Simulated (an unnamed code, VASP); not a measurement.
KI in VASP and in the unnamed code

```
CELL_PARAMETERS angstrom
4.16246 0.00000 0.00000
0.00000 4.16246 0.00000
0.00000 0.00000 4.35556
ATOMIC_POSITIONS crystal
K 0.00000 0.00000 0.00000
I 0.50000 0.50000 0.50000
```

Change from the starting cell: strain -0.030 along x and y, +0.015 along z, atoms carried along.

Alike in both runs: task single point; functional PBE; k mesh 6 × 6 × 6; occupations gaussian, width 0.05 eV; no spin polarisation.

```csv
,VASP,unnamed code
version,VASP 6.6.1,unnamed code
potentials or method,"VASP PAW PBE potentials, release 64 (K_sv, I)","scalar-relativistic, plane waves, PAW"
plane-wave cutoff (eV),520,420
valence electrons in the cell,16,26
```

```tsv
	VASP	unnamed code	unnamed code less VASP
gap on the k mesh at the Fermi level (eV)	3.32	3.33	+0.004
least direct gap on the mesh (eV)	3.69	3.69	+0.003
pressure (GPa)	1.3	1.2	-0.04
traceless stress, the component that is largest in VASP (GPa)	-0.96	-0.96	-0.002
```

The functional is the same, so the differences come from potentials, cutoffs and numerics. VASP's potentials hold 16 valence electrons a cell and the unnamed code's 26, so a difference there can come from the potentials and not from the codes.

Spin-orbit coupling is off throughout.

How long it took:

|  | VASP | unnamed code |
| --- | --- | --- |
| wall time | not given | 3.5 s |
| run on | 1 core | 1 thread |
| processor | AMD EPYC 9R45 (Zen 5) | not recorded |
| launch command | `mpirun -np 1 vasp_std > vasp.out` | `dft run input.yaml --threads 1 --pin off --max-ram 1228MiB --backend cpu --events-out ev --progress --plain --runs-dir out` |

Each run was timed once on a host shared with other jobs, which can slow it. A time includes anything else that the run computed. The unnamed code was a development build. These times show the scale of the cost.
